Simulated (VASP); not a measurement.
**Fe: single point with PBE**

Fe:

```
Fe
1.0
    -1.38080    1.38080    1.38080
     1.38080   -1.38080    1.38080
     1.38080    1.38080   -1.38080
Fe
1
Direct
  0.00000 0.00000 0.00000
```

```yaml
Program: VASP 6.6.1
Task: single point
Functional: PBE
Potentials_or_basis: VASP PAW PBE potentials, release 64 (Fe)
Cutoff: 520 eV
k_mesh: 15 × 15 × 15
Occupations: fermi-dirac, width 0.1 eV
Spin: no spin polarisation
```

* Pressure: -0.5 GPa
* Band gap on the k mesh: zero (band 4 reaches 7.64 eV, above the bottom of band 5 at 5.77 eV)

Levels at points of the mesh, in eV from the Fermi level:
```
           k point  band 2  band 3  band 4  band 5  band 6  band 7
(0.00, 0.00, 0.00)   -1.78   -1.78   -1.78   -0.04   -0.04   25.62
```

It took 18 s on 1 thread of AMD EPYC 7R13, with other jobs on the host, peak memory 0.1 GiB.

Caveat: the run has no spin polarisation. Spin polarisation is off, so any magnetic state and its effect on volume and gap are missing.
